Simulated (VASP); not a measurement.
# Mg4HO8 (a cell with a defect) in VASP: single point with LDA

Aim: the single point of Mg4HO8 (a cell with a defect) with LDA.

Program: VASP 6.6.1. These are calculated values, not measurements. Logs are shortened: lines on timing, memory, paths and dates and some standing lists are left out, and cuts for length are marked.

## Step 1: The cell of the first run

The cell holds a defect, 13 atoms: a = 4.968 Å, b = 4.968 Å, c = 4.968 Å, α = 77.69°, β = 77.69°, γ = 77.69°.

## Step 2: Single point, LDA

INCAR

```
ALGO = Normal ; EDIFF = 1E-6
ENCUT = 520 ; ISIF = 2
ISMEAR = 0 ; LASPH = T
LCHARG = F ; LREAL = F
LWAVE = F ; NBANDS = 40
NELECT = 56.0 ; NELM = 60
PREC = Accurate ; SIGMA = 0.05
```

KPOINTS

```
k-points
0
Gamma
  6 6 6
```

POSCAR

```
Mg4HO8
1.0
   -3.1159510607     -1.7989951837      3.4255732540
    3.1159510607     -1.7989951837      3.4255732540
    0.0000000000      3.5979903674      3.4255732540
Mg O H
4 8 1
Direct
    0.0000000000      0.0000000000      0.0000000000
    0.5000000000      0.5000000000      0.0000000000
    0.5000000000      0.0000000000      0.5000000000
    0.0000000000      0.5000000000      0.5000000000
    0.4294242759      0.4294242759      0.4294242759
    0.9294242759      0.9294242759      0.4294242759
    0.9294242759      0.4294242759      0.9294242759
    0.4294242759      0.9294242759      0.9294242759
    0.5705757241      0.5705757241      0.5705757241
    0.0705757241      0.0705757241      0.5705757241
    0.0705757241      0.5705757241      0.0705757241
    0.5705757241      0.0705757241      0.0705757241
    1.2500207325      1.2916873991     -0.0416459342
```

Potentials or basis: VASP PAW LDA potentials, release 64 (Mg, O, H).

Started as:

```
$ cat potpaw_LDA.64/Mg/POTCAR potpaw_LDA.64/O/POTCAR potpaw_LDA.64/H/POTCAR > POTCAR
$ mpirun -np 1 vasp_std > vasp.out
```

OUTCAR:

```text
EDIFF = 1E-6
   ENCUT = 520
   ISIF = 2
   ISMEAR = 0
   LASPH = T
   LREAL = F
   NELECT = 56.0
   NELM = 60
   PREC = Accurate

 ion  position               nearest neighbor table
   1  0.000  0.000  0.000-   7 2.05   8 2.05  11 2.05  12 2.05   6 2.05  10 2.05  13 2.05   2 3.12
                             2 3.12   3 3.12   4 3.12   4 3.12   3 3.12
   2  0.500  0.500  0.000-  13 1.85   8 2.05  11 2.05  12 2.05   7 2.05   9 2.05   5 2.05   1 3.12
                             1 3.12   3 3.12   3 3.12   4 3.12   4 3.12
   3  0.500  0.000  0.500-   5 2.05   6 2.05   9 2.05  10 2.05   8 2.05  12 2.05   4 3.12   4 3.12
                             2 3.12   1 3.12   1 3.12   2 3.12
   4  0.000  0.500  0.500-   5 2.05   6 2.05   9 2.05  10 2.05   7 2.05  11 2.05   3 3.12   3 3.12
                             1 3.12   1 3.12   2 3.12   2 3.12
   5  0.429  0.429  0.429-   9 1.45   4 2.05   3 2.05   2 2.05
   6  0.929  0.929  0.429-  10 1.45   4 2.05   3 2.05   1 2.05
   7  0.929  0.429  0.929-  11 1.45   2 2.05   1 2.05   4 2.05
   8  0.429  0.929  0.929-  12 1.45   2 2.05   1 2.05   3 2.05
   9  0.571  0.571  0.571-   5 1.45   4 2.05   3 2.05   2 2.05
  10  0.071  0.071  0.571-   6 1.45   4 2.05   3 2.05   1 2.05
  11  0.071  0.571  0.071-   7 1.45   2 2.05   1 2.05   4 2.05
  12  0.571  0.071  0.071-   8 1.45   2 2.05   1 2.05   3 2.05
  13  0.250  0.292  0.958-   2 1.85   1 2.05

  LATTYP: Found a trigonal (rhomboedric) cell.
 ALAT       =     4.9679056757
 COS(alpha) =     0.2131996058

  Lattice vectors:

 A1 = (  -3.1159510607,  -1.7989951837,   3.4255732540)
 A2 = (   3.1159510607,  -1.7989951837,   3.4255732540)
 A3 = (   0.0000000000,   3.5979903674,   3.4255732540)

Analysis of symmetry for initial positions (statically):
=====================================================================
 Subroutine PRICEL returns:
 Original cell was already a primitive cell.

 Routine SETGRP: Setting up the symmetry group for a
 trigonal (rhombohedral) supercell.

 Subroutine GETGRP returns: Found  1 space group operations
 (whereof  1 operations were pure point group operations)
 out of a pool of 12 trial point group operations.

The static configuration has the point symmetry C_1 .

Analysis of symmetry for dynamics (positions and initial velocities):
=====================================================================
 Subroutine PRICEL returns:
 Original cell was already a primitive cell.

 Routine SETGRP: Setting up the symmetry group for a
 trigonal (rhombohedral) supercell.

 Subroutine GETGRP returns: Found  1 space group operations
 (whereof  1 operations were pure point group operations)
 out of a pool of 12 trial point group operations.

The dynamic configuration has the point symmetry C_1 .

 Subroutine INISYM returns: Found  1 space group operations
 (whereof  1 operations are pure point group operations),
 and found     1 'primitive' translations

----------------------------------------------------------------------------------------

                                     Primitive cell

  volume of cell :     115.2140

  direct lattice vectors                    reciprocal lattice vectors
    -3.115951061 -1.798995184  3.425573254    -0.160464651 -0.092644310  0.097307314
     3.115951061 -1.798995184  3.425573254     0.160464651 -0.092644310  0.097307314
     0.000000000  3.597990367  3.425573254     0.000000000  0.185288619  0.097307314

  length of vectors
     4.967905676  4.967905676  4.967905676     0.209285895  0.209285895  0.209285895

  position of ions in fractional coordinates (direct lattice)
     0.000000000  0.000000000  0.000000000
     0.500000000  0.500000000  0.000000000
     0.500000000  1.000000000  0.500000000
     1.000000000  0.500000000  0.500000000
     0.429424276  0.429424276  0.429424276
     0.929424276  0.929424276  0.429424276
     0.929424276  0.429424276  0.929424276
     0.429424276  0.929424276  0.929424276
     0.570575724  0.570575724  0.570575724
     0.070575724  0.070575724  0.570575724
     0.070575724  0.570575724  0.070575724
     0.570575724  0.070575724  0.070575724
     0.250020732  0.291687399  0.958354066

  ion indices of the primitive-cell ions
   primitive index   ion index
                 1           1
                 2           2
                 3           3
                 4           4
                 5           5
                 6           6
                 7           7
                 8           8
                 9           9
                10          10
                11          11
                12          12
                13          13

----------------------------------------------------------------------------------------

 KPOINTS: k-points

Automatic generation of k-mesh.
 Grid dimensions read from file:
 generate k-points for:    6    6    6

 Generating k-lattice:

  Cartesian coordinates                     Fractional coordinates (reciprocal lattice)
    -0.026744109 -0.015440718  0.016217886     0.166666667 -0.000000000  0.000000000
     0.026744109 -0.015440718  0.016217886    -0.000000000  0.166666667  0.000000000
     0.000000000  0.030881437  0.016217886     0.000000000  0.000000000  0.166666667

  Length of vectors
     0.034880982  0.034880982  0.034880982

  Shift w.r.t. Gamma in fractional coordinates (k-lattice)
     0.000000000  0.000000000  0.000000000

 Subroutine IBZKPT returns following result:
 ===========================================

 Found    112 irreducible k-points:

 Following reciprocal coordinates:
            Coordinates               Weight
  0.000000  0.000000  0.000000      1.000000
  0.166667 -0.000000  0.000000      2.000000
 -0.000000  0.166667  0.000000      2.000000
  0.000000  0.000000  0.166667      2.000000
  0.333333 -0.000000 -0.000000      2.000000
 -0.000000  0.333333 -0.000000      2.000000
[... 16 lines left out ...]
 -0.166667  0.500000  0.000000      2.000000
  0.166667 -0.000000  0.500000      2.000000
 [... further k-points ...]
   k-points           NKPTS =    112   k-points in BZ     NKDIM =    112   number of bands    NBANDS=     40
   number of dos      NEDOS =    301   number of ions     NIONS =     13
   total plane-waves  NPLWV =  64000
   dimension x,y,z NGX =    40 NGY =   40 NGZ =   40
   dimension x,y,z NGXF=    80 NGYF=   80 NGZF=   80
   ions per type =               4   8   1
   NGX,Y,Z   is equivalent  to a cutoff of  13.39, 13.39, 13.39 a.u.
   NGXF,Y,Z  is equivalent  to a cutoff of  26.77, 26.77, 26.77 a.u.
 SYSTEM =  unknown system
   PREC   = accura    normal or accurate (medium, high low for compatibility)
   ISTART =      0    job   : 0-new  1-cont  2-samecut
   ICHARG =      2    charge: 1-file 2-atom 10-const
   ISPIN  =      1    spin polarized calculation?
   LNONCOLLINEAR =      F non collinear calculations
   LSORBIT =      F    spin-orbit coupling
   LASPH  =      T    aspherical Exc in radial PAW
   ENCUT  =  520.0 eV  38.22 Ry    6.18 a.u.   9.24  9.24  9.24*2*pi/ulx,y,z
   NELM   =     60;   NELMIN=  2; NELMDL= -5     # of ELM steps
   EDIFF  = 0.1E-05   stopping-criterion for ELM
   LREAL  =      F    real-space projection
   EDIFFG = 0.1E-04   stopping-criterion for IOM
   NSW    =      0    number of steps for IOM
   IBRION =     -1    ionic relax: 0-MD 1-quasi-New 2-CG
   NFREE  =      0    steps in history (QN), initial steepest desc. (CG)
   ISIF   =      2    stress and relaxation
   ISYM   =      2    0-nonsym 1-usesym 2-fastsym
   POTIM  = 0.5000    time-step for ionic-motion
   TEBEG  =    0.0;   TEEND  =   0.0 temperature during run
   PSTRESS=    0.0 pullay stress
   NELECT =      56.0000    total number of electrons
   NUPDOWN=      -1.0000    fix difference up-down
   EMIN   =  10.00;   EMAX   =-10.00  energy-range for DOS
   EFERMI =   0.00;   METHOD = LEGACY
   ISMEAR =     0;   SIGMA  =   0.05  broadening in eV -4-tet -1-fermi 0-gaus
   EFERMI_NEDOS =   21; number of points for ismear=-14 and -15
   IALGO  =     38    algorithm
   IMIX   =      4    mixing-type and parameters
     AMIX     =   0.40;   BMIX     =  1.00
     AMIX_MAG =   1.60;   BMIX_MAG =  1.00
  volume/ion in A,a.u.               =       8.86        59.81
  Fermi-wavevector in a.u.,A,eV,Ry     =   1.287170  2.432398 22.542210  1.656806
  Thomas-Fermi vector in A             =   2.419200
   LORBIT       =      0    0 simple, 1 ext, 2 COOP (PROOUT), +10 PAW based schemes
   GGA     = CA    functional components
   LHFCALC =     F    Hartree Fock is set to
   AEXX    =    0.0000 exact exchange contribution
   IVDW    =     0    specifies the selected vdW correction
   LEPSILON=     F    determine dielectric tensor
   LRPA    =     F    only Hartree local field effects (RPA)
 non-spin polarized calculation
 Gauss-broadening in eV      SIGMA  =   0.05
  energy-cutoff  :      520.00
  volume of cell :      115.21
 maximum number of plane-waves:      3126
 NGX is ok and might be reduce to    40

 number of electron      55.9999981 magnetization

 Free energy of the ion-electron system (eV)
  ---------------------------------------------------
  ext. energy  EPLUGINS =         0.00000000
  ---------------------------------------------------
  free energy    TOTEN  =       -78.62942763 eV

  energy without entropy =      -78.62942763  energy(sigma->0) =      -78.62942763

 E-fermi :   3.5296     XC(G=0): -11.2114

 val. band max:        3.3410592797   @ k =   0.5000   0.5000   0.5000
 cond. band min:       3.7225201561   @ k =   0.1667   0.1667   0.1667
 fundamental gap:      0.3814608764
 Fermi energy:         3.5295514250

 k-point     1 :       0.0000    0.0000    0.0000
  band No.  band energies     occupation
      1     -19.5050      2.00000
      2     -18.6314      2.00000
      3     -17.7070      2.00000
      4     -17.4152      2.00000
      5     -12.6587      2.00000
      6     -12.0865      2.00000
[... 32 lines left out ...]
     39      14.8300      0.00000
[... 988 lines left out ...]
     39      13.9026      0.00000
     40      14.0816      0.00000

 [... further k-points ...]

------------------------ aborting loop because EDIFF is reached ----------------------------------------

  FORCE on cell =-STRESS in cart. coord.  units (eV):
  Direction    XX          YY          ZZ          XY          YZ          ZX
  --------------------------------------------------------------------------------------
  -------------------------------------------------------------------------------------
  Total      -14.7316779     -6.8875929      1.0366194     -0.2445941     -2.5174014     -0.2149587
  in kB     -204.8602312    -95.7795763     14.4153366     -3.4013504    -35.0072440     -2.9892374
  external PRESSURE =     -95.4081570 kB  Pullay stress =       0.0000000 kB

 VOLUME and BASIS-vectors are now :
 -----------------------------------------------------------------------------
  energy-cutoff  :      520.00
  volume of cell :      115.21
      direct lattice vectors                 reciprocal lattice vectors
    -3.115951061 -1.798995184  3.425573254    -0.160464651 -0.092644310  0.097307314
     3.115951061 -1.798995184  3.425573254     0.160464651 -0.092644310  0.097307314
     0.000000000  3.597990367  3.425573254     0.000000000  0.185288619  0.097307314

 POSITION                                       TOTAL-FORCE (eV/Angst)
 -----------------------------------------------------------------------------------
      0.00000      0.00000      0.00000        -0.051201      0.546365     -0.884440
      0.00000     -1.79900      3.42557        -0.124305     -0.692885      1.908379
     -1.55798      0.89950      3.42557        -0.118881     -0.024301     -0.031561
      1.55798      0.89950      3.42557         0.152205     -0.035983     -0.054466
      0.00000      0.00000      4.41307         0.012912      0.106383     -0.367958
      0.00000     -1.79900      7.83865         0.007221     -0.006535     -0.276523
     -1.55798      0.89950      7.83865        -1.351116     -0.289877     -1.234566
      1.55798      0.89950      7.83865         0.919547     -0.159786     -0.882918
      0.00000      0.00000      5.86365         0.009921      0.122919      0.312490
      0.00000      1.79900      2.43807         0.006814     -0.034080      0.271238
      1.55798     -0.89950      2.43807        -1.488038     -0.168326      1.136783
     -1.55798     -0.89950      2.43807         1.040952     -0.108920      0.797200
      0.12983      2.47362      5.13857         0.983969      0.745027     -0.693659
 -----------------------------------------------------------------------------------
    total drift:                               -0.000031     -0.000115      0.000050

  FREE ENERGIE OF THE ION-ELECTRON SYSTEM (eV)
  ---------------------------------------------------
  free  energy   TOTEN  =       -78.6294276335 eV

  energy  without entropy=      -78.6294276331  energy(sigma->0) =      -78.62942763
```

Run time: 8 min. Hardware: 1 thread of Intel Xeon (Emerald Rapids), shared host; peak memory 0.48 GiB.

Results:

| Item | Value |
| --- | --- |
| Free energy | -78.6294 eV |
| Largest force | 2.034 eV/Å |

Forces in eV/Å, atoms in the order of the input:
```
Mg  -0.051  0.546 -0.884
Mg  -0.124 -0.693  1.908
Mg  -0.119 -0.024 -0.032
Mg   0.152 -0.036 -0.054
O    0.013  0.106 -0.368
O    0.007 -0.007 -0.277
O   -1.351 -0.290 -1.235
O    0.920 -0.160 -0.883
O    0.010  0.123  0.312
O    0.007 -0.034  0.271
O   -1.488 -0.168  1.137
O    1.041 -0.109  0.797
H    0.984  0.745 -0.694
```

Caveat: the cell carries a net charge on a neutralising background, which shifts energy and pressure; the cell is charged against a uniform background, so pressure and absolute levels hang on convention.
